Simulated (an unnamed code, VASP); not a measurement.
One calculation of Sc3As, two programs

Contents of INCAR:

```
SYSTEM = Sc3As
PREC = Accurate ; ENCUT = 520
EDIFF = 1E-6 ; ISMEAR = 0
SIGMA = 0.1 ; LREAL = .FALSE.
LASPH = .TRUE. ; NELM = 80
ALGO = Fast ; ISIF = 2
LWAVE = .FALSE. ; LCHARG = .FALSE.
GGA = PE ; NBANDS = 27
```

File KPOINTS:

```
Automatic mesh
0
G
  6 6 6
  0 0 0
```

The input POSCAR:

```
Sc3As
1.0
   -1.9278696861      2.1938772651      4.9321756932
    1.9278696861     -2.1938772651      4.9321756932
    1.9278696861      2.1938772651     -4.9321756932
Sc As
3 1
Direct
    0.2739846372      0.7739846372      0.5000000000
    0.7260153628      0.2260153628      0.5000000000
    0.0000000000      0.0000000000      0.0000000000
    0.5000000000      0.5000000000      0.0000000000
```

Input for the unnamed code:

```yaml
crystal:
  lattice:
    - [-1.9278696861, 2.1938772651, 4.9321756932]
    - [1.9278696861, -2.1938772651, 4.9321756932]
    - [1.9278696861, 2.1938772651, -4.9321756932]
  atoms:
    - { symbol: Sc, position: [0.2739846372, 0.7739846372, 0.5] }
    - { symbol: Sc, position: [0.7260153628, 0.2260153628, 0.5] }
    - { symbol: Sc, position: [0.0, 0.0, 0.0] }
    - { symbol: As, position: [0.5, 0.5, 0.0] }
basis:
  ecutwfc: 420
kpoints:
  mp_grid: { grid: [6, 6, 6] }
hamiltonian:
  xc: pbe
scf:
  occupations: { method: gaussian, width: 0.1 }
  lower_state_search: "off"
output:
  forces: true
  stress: true
  eigenvalues: true
```

Change from the starting cell: the structure that the rattled cell fell into.

Alike in both runs: task single point; functional PBE; k mesh 6 × 6 × 6; occupations gaussian, width 0.1 eV; no spin polarisation.

```csv
,VASP,unnamed code
version,VASP 6.6.1,unnamed code
potentials or method,"VASP PAW PBE potentials, release 64 (Sc_sv, As)","scalar-relativistic, plane waves, PAW"
plane-wave cutoff (eV),520,420
valence electrons in the cell,38,48
```

The unnamed code gave:

- gap on the k mesh at the Fermi level (eV): none
- pressure (GPa): 0.1
- traceless stress, the component that is largest in VASP (GPa): 1.58
- rms of the force components (eV/Å): 0.095

**Question.** Which values does VASP return?

**Answer.** gap on the k mesh at the Fermi level (eV): none; pressure (GPa): 0.3; traceless stress, the component that is largest in VASP (GPa): 1.57; rms of the force components (eV/Å): 0.092.

Atom by atom the forces differ by 0.003 eV/Å (rms over components). A gap of «none» marks a metal or a gap that the smearing closes. With one functional, cell and mesh, what is left measures potentials, basis and numerics. VASP's potentials hold 38 valence electrons a cell and the unnamed code's 48, so a difference there can come from the potentials and not from the codes.

The k mesh is coarse, so the values compare programs but aren't converged.

How long it took:

- unnamed code: 3.2 s of wall time on 1 thread of an Intel Xeon 6975P-C (Granite Rapids), started by `dft run input.yaml --threads 1 --pin off --max-ram 2560MiB --backend cpu --events-out ev --progress --plain --runs-dir out`.

Each time is that of a single run on a shared host, so it is rough. A run may also have computed things that aren't shown. The unnamed code was a development build. These times show the scale of the cost.
